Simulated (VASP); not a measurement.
CoCN: single point with PBE+U

CoCN:

```
Co N C
1.0
     1.40199    0.80944    3.60704
    -1.40199    0.80944    3.60704
     0.00000   -1.61888    3.60704
Co N C
1 1 1
Direct
  0.00250 0.00250 0.00250
  0.56183 0.56183 0.56183
  0.44488 0.44488 0.44488
```

```json
{"Program": "VASP 6.6.1", "Task": "single point", "Functional": "PBE", "Potentials or basis": "VASP PAW PBE potentials, release 64 (Co, N, C)", "Cutoff": "520 eV", "k mesh": "11 × 11 × 11", "Occupations": "fermi-dirac, width 0.05 eV", "Spin": "collinear spin, ferromagnetic start", "Starting moments": "[2.0, 0.0, 0.0] μB", "Hubbard terms": "Co d U = 1.0 eV", "Dipole correction": "no", "k mesh for the DOS": "17 × 17 × 17", "Occupations for the DOS": "tetrahedron", "Further INCAR settings": "ALGO = Normal; EDIFF = 1e-06; NBANDS = 20"}
```

The net moment is 0.00 μB per cell and the valence electrons inside the program's atomic spheres are Co 8.50; N 3.85; C 2.50.

Levels at points of the mesh, in eV from the Fermi level:
Spin up:
```tsv
k point	band 5	band 6	band 7	band 8	band 9	band 10	band 11	band 12	band 13	band 14
(0.00, 0.00, 0.00)	-3.36	-2.18	-2.18	-1.60	-1.44	-1.44	6.51	6.51	10.28	11.01
```
Spin down:
```
           k point  band 5  band 6  band 7  band 8  band 9  band 10  band 11  band 12  band 13  band 14
(0.00, 0.00, 0.00)   -3.36   -2.18   -2.18   -1.60   -1.44    -1.44     6.51     6.51    10.28    11.01
```

Eigenvalues of the final occupation matrices:
| site | spin | trace | eigenvalues |
| --- | --- | --- | --- |
| site 1 d | 1 | 3.75 | 0.59 0.59 0.84 0.84 0.90 |
| site 1 d | 2 | 3.75 | 0.59 0.59 0.84 0.84 0.90 |

Wall time 9.5 min on 1 thread of Oxide Virtual Turin-like Processor (shared host), peak memory 0.45 GiB.

Caveat: the moments typed at the start vanished in this run. The state reached can hang on the start; a lower one may exist.
